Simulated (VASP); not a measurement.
Here is a VASP 6.6.1 calculation.

INCAR

```
SYSTEM = MgZnS
ALGO = Normal ; EDIFF = 1E-6
ENCUT = 600 ; GGA = PE
GGA_COMPAT = .False. ; ISIF = 2
ISMEAR = 0 ; LASPH = .True.
LCHARG = .True. ; LELF = .True.
LREAL = .False. ; LVHAR = .True.
LWAVE = .False. ; NBANDS = 29
NELM = 120 ; PREC = Accurate
SIGMA = 0.2
```

Contents of KPOINTS:

```
k-points
0
Gamma
  4 4 3
  0 0 0
```

File POSCAR:

```
MgZnS
1.0
    3.6025800824      0.0000000000      0.0000000000
   -1.8012900412      3.1199258705      0.0000000000
    0.0000000000      0.0000000000     10.2461468556
Mg Zn S
2 2 2
Direct
    0.6666666667      0.3333333333      0.5634759496
    0.3333333333      0.6666666667      0.0634759496
    0.0000000000      0.0000000000      0.7695791849
    0.0000000000      0.0000000000      0.2695791849
    0.3333333333      0.6666666667      0.4169448355
    0.6666666667      0.3333333333      0.9169448355
```

Potentials or basis: VASP PAW PBE potentials, release 64 (Mg, Zn, S).

Command:

```sh
$ cat potpaw_PBE.64/Mg/POTCAR potpaw_PBE.64/Zn/POTCAR potpaw_PBE.64/S/POTCAR > POTCAR
$ mpirun -np 1 vasp_std > vasp.out
```

(1) Estimate the largest force.

(2) What does it give for the pressure?

## Answers

(1) 0.054 eV/Å.

(2) 0.0 GPa.

Caveat: the k points lie up to 0.50 Å⁻¹ apart.

The PBE single point behind this (6 atoms in its input) needed 24 s of wall time on one MPI rank of Intel Xeon 8481C. The host was shared with other jobs, which can slow a run.
